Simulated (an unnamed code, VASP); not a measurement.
## MoW3 in VASP and in the unnamed code

File POSCAR:

```
MoW3
1.0
    4.4954007887      0.0000000000      0.0000000000
    0.0000000000      4.4954007887      0.0000000000
    0.0000000000      0.0000000000      3.1766378747
Mo W
1 3
Direct
    0.0000000000      0.0000000000      0.5000000000
    0.0000000000      0.5000000000      0.0000000000
    0.5000000000      0.5000000000      0.5000000000
    0.5000000000      0.0000000000      0.0000000000
```

INCAR.step1

```
SYSTEM = MoW3
ALGO = Normal ; EDIFF = 1E-4
ENCUT = 520 ; GGA = PE
ISMEAR = 0 ; LASPH = .TRUE.
LCHARG = .FALSE. ; LREAL = .FALSE.
LWAVE = .TRUE. ; NBANDS = 36
NELM = 100 ; PREC = Accurate
SIGMA = 0.1
```

INCAR.step2

```
SYSTEM = MoW3
ALGO = Normal ; EDIFF = 1E-6
ENCUT = 520 ; ISIF = 2
ISMEAR = 0 ; ISTART = 1
LASPH = .TRUE. ; LCHARG = .TRUE.
LELF = .TRUE. ; LMIXTAU = .TRUE.
LREAL = .FALSE. ; LVHAR = .TRUE.
LWAVE = .FALSE. ; METAGGA = R2SCAN
NBANDS = 36 ; NELM = 100
PREC = Accurate ; SIGMA = 0.1
```

File KPOINTS:

```
k-points
0
G
  10 10 14
  0 0 0
```

Input for the unnamed code:

```yaml
crystal:
  lattice:
    - [4.4954007887, 0.0, 0.0]
    - [0.0, 4.4954007887, 0.0]
    - [0.0, 0.0, 3.1766378747]
  atoms:
    - { symbol: Mo, position: [0.0, 0.0, 0.5] }
    - { symbol: W, position: [0.0, 0.5, 0.0] }
    - { symbol: W, position: [0.5, 0.5, 0.5] }
    - { symbol: W, position: [0.5, 0.0, 0.0] }
basis:
  ecutwfc: 500
kpoints:
  mp_grid: { grid: [10, 10, 14] }
  band_path:
    path:
      - [[0.0, 0.0, 0.0], [0.0, 0.5, 0.0], [0.5, 0.5, 0.0], [0.0, 0.0, 0.0], [0.0, 0.0, 0.5], [0.0, 0.5, 0.5], [0.5, 0.5, 0.5], [0.0, 0.0, 0.5]]
      - [[0.0, 0.5, 0.0], [0.0, 0.5, 0.5]]
      - [[0.5, 0.5, 0.0], [0.5, 0.5, 0.5]]
    npoints: 14
hamiltonian:
  xc: r2scan
scf:
  occupations: { method: gaussian, width: 0.1 }
  n_extra_bands: 10
output:
  forces: true
  stress: true
  eigenvalues: true
  populations: true
  dos: { projected: true, de: 0.02, nscf_kmesh: { grid: [12, 12, 17] } }
  bader: true
  write_density: true
  write_potential: true
  elf: true
  volumetric_format: npy
```

Alike in both runs: task single point; functional r2SCAN; k mesh 10 × 10 × 14; occupations gaussian, width 0.1 eV; no spin polarisation.

|  | VASP | unnamed code |
| --- | --- | --- |
| version | VASP 6.6.1 | unnamed code |
| potentials or method | VASP PAW PBE potentials, release 64 (Mo_sv, W_sv) | scalar-relativistic, plane waves, PAW |
| plane-wave cutoff (eV) | 520 | 500 |
| valence electrons in the cell | 56 | 56 |

```csv
,VASP,unnamed code,unnamed code less VASP
gap on the k mesh at the Fermi level (eV),none,none,-
pressure (GPa),-2.8,-3.9,-1.16
```

VASP's potentials were made for PBE, not for r2SCAN. A gap of «none» marks a metal or a gap that the smearing closes.

Neither program's run includes spin-orbit coupling.

Cost of the runs:

- unnamed code: 121 s of wall time on 1 thread of an Intel Xeon at 2.7 GHz, started by `dft run input.yaml --threads 1 --pin off --max-ram 2560MiB --backend cpu --events-out ev --progress --plain --runs-dir out`.

Each time is that of a single run on a host shared with other jobs, which can slow it. A time includes anything else that the run computed. The unnamed code was a development build.
